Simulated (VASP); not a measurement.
# Ta16N (a cell with a defect) in VASP: single point with PBE+D3(BJ)

Aim: the single point of Ta16N (a cell with a defect) with PBE+D3(BJ).

All numbers are computed with VASP 6.6.1; they aren't measurements. Logs are shortened: lines on timing, memory, paths and dates and some standing lists are left out, and cuts for length are marked.

### 1 The cell of the first run

The cell holds a defect, 17 atoms: a = 6.620 Å, b = 6.620 Å, c = 6.620 Å, α = 90.00°, β = 90.00°, γ = 90.00°.

### 2 Single point, PBE+D3(BJ)

INCAR reads:

```
SYSTEM = Ta16N
PREC = Accurate
ENCUT = 520
EDIFF = 1E-6
ISMEAR = -1
SIGMA = 0.05
LREAL = Auto
LASPH = .True.
NELM = 80
ALGO = Normal
ISIF = 2
LWAVE = .False.
LCHARG = .False.
GGA = PE
IVDW = 12
NBANDS = 104
```

KPOINTS reads:

```
Automatic mesh
0
Gamma
  2 2 2
  0 0 0
```

POSCAR reads:

```
Ta16N
1.0
    6.6200000000      0.0000000000      0.0000000000
    0.0000000000      6.6200000000      0.0000000000
    0.0000000000      0.0000000000      6.6200000000
Ta N
16 1
Direct
    0.0070086183      0.0412785043      0.0002831785
    0.5070624867      0.0018648852      0.0004158490
    0.0069590796      0.4581477158      0.0003617569
    0.0069445624      0.0018831231      0.5002560843
    0.2656742274      0.2496786545      0.2590215204
    0.5070475617      0.4974619805      0.0003917995
    0.5069020344     -0.0070551548      0.5003826017
    0.7481653977      0.2496938391      0.2591638593
    0.0069668077      0.4974416375      0.5002669861
    0.2511323640      0.7496912589      0.2445990237
    0.2654538253      0.2496712518      0.7418611399
    0.5069172425      0.5064456167      0.5003645975
    0.7628616607      0.7496936347      0.2446401324
    0.7482226905      0.2496785919      0.7416017228
    0.2512087160      0.7496893088      0.7561811703
    0.7628172152      0.7496821571      0.7561843412
    0.0071682100      0.7497166948      0.0003746364
```

Potentials or basis: VASP PAW PBE potentials, release 64 (Ta_pv, N).

Launch:

```
cat potpaw_PBE.64/Ta_pv/POTCAR potpaw_PBE.64/N/POTCAR > POTCAR
mpirun -np 1 vasp_std > vasp.out
```

OUTCAR:

```text
SYSTEM = Ta16N
   PREC = Accurate
   ENCUT = 520
   EDIFF = 1E-6
   ISMEAR = -1
   LREAL = Auto
   LASPH = .True.
   NELM = 80
   ISIF = 2
   GGA = PE
   IVDW = 12
 IVDW          = 12

 ion  position               nearest neighbor table
   1  0.007  0.041  0.000-  17 1.93   3 2.76  11 2.79   5 2.79  14 2.79   8 2.79  16 2.99  15 2.99
                            10 2.99  13 2.99   2 3.32   4 3.32   4 3.32   2 3.32
   2  0.507  0.002  0.000-   8 2.86  14 2.86   5 2.86  11 2.86  16 2.88  13 2.88  15 2.88  10 2.88
                             6 3.28   7 3.31   7 3.31   1 3.32   1 3.32   6 3.34
   3  0.007  0.458  0.000-  17 1.93   1 2.76  11 2.79   5 2.79  14 2.79   8 2.79  16 2.99  13 2.99
                            10 2.99  15 2.99   9 3.32   6 3.32   6 3.32   9 3.32
   4  0.007  0.002  0.500-   8 2.86   5 2.86  14 2.86  11 2.86  13 2.87  10 2.87  16 2.88  15 2.88
                             9 3.28   7 3.31   7 3.31   1 3.32   1 3.32   9 3.34
   5  0.266  0.250  0.259-   1 2.79   3 2.79   7 2.83  12 2.83   9 2.86   4 2.86   6 2.86   2 2.86
                             8 3.19  11 3.20  10 3.31  10 3.31  11 3.42   8 3.43
   6  0.507  0.497  0.000-   8 2.86  14 2.86   5 2.86  11 2.86  16 2.88  15 2.88  13 2.88  10 2.88
                             2 3.28  12 3.31  12 3.31   3 3.32   3 3.32   2 3.34
   7  0.507  0.993  0.500-   8 2.83  14 2.83   5 2.83  11 2.83  15 2.89  10 2.89  13 2.89  16 2.89
                            12 3.22   4 3.31   2 3.31   2 3.31   4 3.31  12 3.40
   8  0.748  0.250  0.259-   3 2.79   1 2.79  12 2.83   7 2.83   9 2.86   6 2.86   2 2.86   4 2.86
                            14 3.19   5 3.19  13 3.31  13 3.31   5 3.43  14 3.43
   9  0.007  0.497  0.500-   8 2.86   5 2.86  11 2.86  14 2.86  13 2.87  10 2.88  16 2.88  15 2.88
                             4 3.28  12 3.31  12 3.31   3 3.32   3 3.32   4 3.34
  10  0.251  0.750  0.245-  17 2.29   4 2.87   9 2.88   2 2.88   6 2.88  12 2.89   7 2.89   3 2.99
                             1 2.99  13 3.23  15 3.23   5 3.31   5 3.31  15 3.39  13 3.39
  11  0.265  0.250  0.742-   1 2.79   3 2.79   7 2.83  12 2.83   9 2.86   4 2.86   6 2.86   2 2.86
                            14 3.20   5 3.20  15 3.31  15 3.31   5 3.42  14 3.42
  12  0.507  0.506  0.500-   8 2.83  14 2.83   5 2.83  11 2.83  15 2.89  10 2.89  13 2.89  16 2.89
                             7 3.22   9 3.31   6 3.31   6 3.31   9 3.31   7 3.40
  13  0.763  0.750  0.245-  17 2.29   4 2.87   9 2.87   2 2.88   6 2.88  12 2.89   7 2.89   3 2.99
                             1 2.99  10 3.23  16 3.23   8 3.31   8 3.31  16 3.39  10 3.39
  14  0.748  0.250  0.742-   1 2.79   3 2.79   7 2.83  12 2.83   6 2.86   2 2.86   9 2.86   4 2.86
                             8 3.19  11 3.20  16 3.31  16 3.31  11 3.42   8 3.43
  15  0.251  0.750  0.756-  17 2.29   2 2.88   6 2.88   4 2.88   9 2.88   7 2.89  12 2.89   1 2.99
                             3 2.99  16 3.23  10 3.23  11 3.31  11 3.31  10 3.39  16 3.39
  16  0.763  0.750  0.756-  17 2.29   2 2.88   6 2.88   4 2.88   9 2.88  12 2.89   7 2.89   3 2.99
                             1 2.99  15 3.23  13 3.23  14 3.31  14 3.31  13 3.39  15 3.39
  17  0.007  0.750  0.000-   1 1.93   3 1.93  10 2.29  15 2.29  16 2.29  13 2.29

  LATTYP: Found a simple cubic cell.
 ALAT       =     6.6200000000

  Lattice vectors:

 A1 = (   6.6200000000,   0.0000000000,   0.0000000000)
 A2 = (   0.0000000000,   6.6200000000,   0.0000000000)
 A3 = (   0.0000000000,   0.0000000000,   6.6200000000)

Analysis of symmetry for initial positions (statically):
=====================================================================
 Subroutine PRICEL returns:
 Original cell was already a primitive cell.

 Routine SETGRP: Setting up the symmetry group for a
 simple cubic supercell.

 Subroutine GETGRP returns: Found  1 space group operations
 (whereof  1 operations were pure point group operations)
 out of a pool of 48 trial point group operations.

The static configuration has the point symmetry C_1 .

Analysis of symmetry for dynamics (positions and initial velocities):
=====================================================================
 Subroutine PRICEL returns:
 Original cell was already a primitive cell.

 Routine SETGRP: Setting up the symmetry group for a
 simple cubic supercell.

 Subroutine GETGRP returns: Found  1 space group operations
 (whereof  1 operations were pure point group operations)
 out of a pool of 48 trial point group operations.

The dynamic configuration has the point symmetry C_1 .

 Subroutine INISYM returns: Found  1 space group operations
 (whereof  1 operations are pure point group operations),
 and found     1 'primitive' translations

[... 63 lines left out ...]
  Cartesian coordinates                     Fractional coordinates (reciprocal lattice)
     0.075528701  0.000000000  0.000000000     0.500000000  0.000000000  0.000000000
     0.000000000  0.075528701  0.000000000     0.000000000  0.500000000  0.000000000
     0.000000000  0.000000000  0.075528701     0.000000000  0.000000000  0.500000000

  Length of vectors
     0.075528701  0.075528701  0.075528701

  Shift w.r.t. Gamma in fractional coordinates (k-lattice)
     0.000000000  0.000000000  0.000000000

 Subroutine IBZKPT returns following result:
 ===========================================

 Found      8 irreducible k-points:

 Following reciprocal coordinates:
            Coordinates               Weight
  0.000000  0.000000  0.000000      1.000000
  0.500000  0.000000  0.000000      1.000000
  0.000000  0.500000  0.000000      1.000000
  0.000000  0.000000  0.500000      1.000000
  0.500000  0.500000  0.000000      1.000000
  0.000000  0.500000  0.500000      1.000000
  0.500000  0.000000  0.500000      1.000000
  0.500000  0.500000  0.500000      1.000000
   k-points           NKPTS =      8   k-points in BZ     NKDIM =      8   number of bands    NBANDS=    104
   number of dos      NEDOS =    301   number of ions     NIONS =     17
   total plane-waves  NPLWV = 125000
   dimension x,y,z NGX =    50 NGY =   50 NGZ =   50
   dimension x,y,z NGXF=   100 NGYF=  100 NGZF=  100
   ions per type =              16   1
   NGX,Y,Z   is equivalent  to a cutoff of  12.56, 12.56, 12.56 a.u.
   NGXF,Y,Z  is equivalent  to a cutoff of  25.11, 25.11, 25.11 a.u.
 SYSTEM =  Ta16N
   PREC   = accura    normal or accurate (medium, high low for compatibility)
   ISTART =      0    job   : 0-new  1-cont  2-samecut
   ICHARG =      2    charge: 1-file 2-atom 10-const
   ISPIN  =      1    spin polarized calculation?
   LNONCOLLINEAR =      F non collinear calculations
   LSORBIT =      F    spin-orbit coupling
   LASPH  =      T    aspherical Exc in radial PAW
   ENCUT  =  520.0 eV  38.22 Ry    6.18 a.u.  12.31 12.31 12.31*2*pi/ulx,y,z
   NELM   =     80;   NELMIN=  2; NELMDL= -5     # of ELM steps
   EDIFF  = 0.1E-05   stopping-criterion for ELM
   LREAL  =      T    real-space projection
   EDIFFG = 0.1E-04   stopping-criterion for IOM
   NSW    =      0    number of steps for IOM
   IBRION =     -1    ionic relax: 0-MD 1-quasi-New 2-CG
   NFREE  =      0    steps in history (QN), initial steepest desc. (CG)
   ISIF   =      2    stress and relaxation
   ISYM   =      2    0-nonsym 1-usesym 2-fastsym
   POTIM  = 0.5000    time-step for ionic-motion
   TEBEG  =    0.0;   TEEND  =   0.0 temperature during run
   PSTRESS=    0.0 pullay stress
   NELECT =     181.0000    total number of electrons
   NUPDOWN=      -1.0000    fix difference up-down
   EMIN   =  10.00;   EMAX   =-10.00  energy-range for DOS
   EFERMI =   0.00;   METHOD = LEGACY
   ISMEAR =    -1;   SIGMA  =   0.05  broadening in eV -4-tet -1-fermi 0-gaus
   EFERMI_NEDOS =   21; number of points for ismear=-14 and -15
   IALGO  =     38    algorithm
   IMIX   =      4    mixing-type and parameters
     AMIX     =   0.40;   BMIX     =  1.00
     AMIX_MAG =   1.60;   BMIX_MAG =  1.00
  volume/ion in A,a.u.               =      17.07       115.17
  Fermi-wavevector in a.u.,A,eV,Ry     =   1.398867  2.643475 26.624266  1.956828
  Thomas-Fermi vector in A             =   2.521983
   LORBIT       =      0    0 simple, 1 ext, 2 COOP (PROOUT), +10 PAW based schemes
   GGA     = PE    functional components
   LHFCALC =     F    Hartree Fock is set to
   AEXX    =    0.0000 exact exchange contribution
   IVDW    =    12    specifies the selected vdW correction
   LEPSILON=     F    determine dielectric tensor
   LRPA    =     F    only Hartree local field effects (RPA)
 non-spin polarized calculation
  energy-cutoff  :      520.00
  volume of cell :      290.12
 maximum number of plane-waves:      7856
 NGX is ok and might be reduce to    50

 number of electron     180.9999981 magnetization

 Free energy of the ion-electron system (eV)
  ---------------------------------------------------
  ext. energy  EPLUGINS =         0.00000000
  ---------------------------------------------------
  free energy    TOTEN  =      -200.58007411 eV

  energy without entropy =     -200.52570213  energy(sigma->0) =     -200.55288812

 E-fermi :   5.7831     XC(G=0): -12.6970

 val. band max:        5.7470156240   @ k =   0.5000   0.0000   0.5000
 cond. band min:       5.8511911526   @ k =   0.0000   0.5000   0.0000
 fundamental gap:      0.1041755286
 Fermi energy:         5.7831167103

 k-point     1 :       0.0000    0.0000    0.0000
  band No.  band energies     occupation
      1     -28.9109      2.00000
      2     -28.6327      2.00000
      3     -28.6326      2.00000
      4     -28.5772      2.00000
      5     -28.5675      2.00000
      6     -28.5675      2.00000
[... 829 lines left out ...]
    101       9.1107      0.00000
    102       9.2276      0.00000
 [bands above 102 left out]

------------------------ aborting loop because EDIFF is reached ----------------------------------------

 Edisp (eV)  -10.93154

 E8    (eV) :    -5.6708

  FORCE on cell =-STRESS in cart. coord.  units (eV):
  Direction    XX          YY          ZZ          XY          YZ          ZX
  --------------------------------------------------------------------------------------
  -------------------------------------------------------------------------------------
  Total      -7.53415    13.98423    -7.53468    -0.00032    -0.00041    -0.00822
  in kB     -41.60743    77.22807   -41.61037    -0.00179    -0.00226    -0.04542
  external pressure =       -2.00 kB  Pullay stress =        0.00 kB

 VOLUME and BASIS-vectors are now :
 -----------------------------------------------------------------------------
  energy-cutoff  :      520.00
  volume of cell :      290.12
      direct lattice vectors                 reciprocal lattice vectors
     6.620000000  0.000000000  0.000000000     0.151057402  0.000000000  0.000000000
     0.000000000  6.620000000  0.000000000     0.000000000  0.151057402  0.000000000
     0.000000000  0.000000000  6.620000000     0.000000000  0.000000000  0.151057402

 POSITION                                       TOTAL-FORCE (eV/Angst)
 -----------------------------------------------------------------------------------
      0.04640      0.27326      0.00187        -0.012857      0.110437      0.011740
      3.35675      0.01235      0.00275        -0.006661     -0.000213     -0.003447
      0.04607      3.03294      0.00239        -0.008155     -0.114598      0.005102
      0.04597      0.01247      3.31170         0.002295      0.000251      0.011021
      1.75876      1.65287      1.71472         0.007056      0.000304      0.014692
      3.35665      3.29320      0.00259        -0.005395      0.004827     -0.000954
[... 9 lines left out ...]
      5.04985      4.96290      5.00594        -0.020274      0.000360     -0.020941
      0.04745      4.96312      0.00248        -0.008102     -0.001597     -0.001344
 -----------------------------------------------------------------------------------
    total drift:                               -0.010604     -0.000293     -0.001020

  FREE ENERGIE OF THE ION-ELECTRON SYSTEM (eV)
  ---------------------------------------------------
  free  energy   TOTEN  =      -211.5116150992 eV

  energy  without entropy=     -211.4572431197  energy(sigma->0) =     -211.48442911
```

Run time: 5.2 min. Hardware: 1 thread of Intel Xeon 6975P-C (Granite Rapids), shared host; peak memory 0.44 GiB.

Results:

```
Free energy                : -211.5116 eV
Pressure                   : -0.2 GPa
Largest force              : 0.115 eV/Å
Band gap on the k mesh     : zero (an odd number of electrons rules out a gap without spin polarisation)
Dispersion energy per atom : -0.643 eV
```

Forces on the atoms (eV/Å):
```
Ta  -0.013  0.110  0.012
Ta  -0.007  0.000 -0.003
Ta  -0.008 -0.115  0.005
Ta   0.002  0.000  0.011
Ta   0.007  0.000  0.015
Ta  -0.005  0.005 -0.001
Ta   0.002  0.001  0.003
Ta   0.001 -0.002 -0.003
Ta   0.000  0.005  0.010
Ta   0.030  0.000  0.019
Ta   0.036  0.002 -0.035
Ta  -0.001 -0.004  0.006
Ta  -0.025  0.000  0.011
Ta  -0.009  0.001 -0.003
Ta   0.020 -0.002 -0.023
Ta  -0.020  0.000 -0.021
N   -0.008 -0.002 -0.001
```

Levels at points of the mesh, in eV from the Fermi level:
```csv
k point,band 88,band 89,band 90,band 91,band 92,band 93
"(0.00, 0.00, 0.00)",0.57,0.94,0.94,0.95,0.95,0.95
"(0.50, 0.00, 0.00)",-0.22,0.10,0.18,0.19,0.31,0.31
"(0.00, 0.50, 0.00)",-0.21,0.07,0.16,0.16,0.40,0.40
"(0.00, 0.00, 0.50)",-0.22,0.10,0.18,0.19,0.31,0.31
"(0.50, 0.50, 0.00)",-0.51,-0.39,-0.31,-0.26,-0.26,-0.14
"(0.00, 0.50, 0.50)",-0.51,-0.39,-0.31,-0.26,-0.26,-0.14
"(0.50, 0.00, 0.50)",-0.62,-0.61,-0.58,-0.58,-0.15,-0.04
"(0.50, 0.50, 0.50)",-1.12,-1.10,-1.10,-1.10,-1.06,-0.98
```

Caveat: the k points lie up to 0.47 Å⁻¹ apart, too coarse for converged energies and pressures of a metal; spin-orbit coupling is left out, which moves the levels of the heavy elements.

The gap in the log of VASP goes by the Fermi energy; the results here count the filled bands.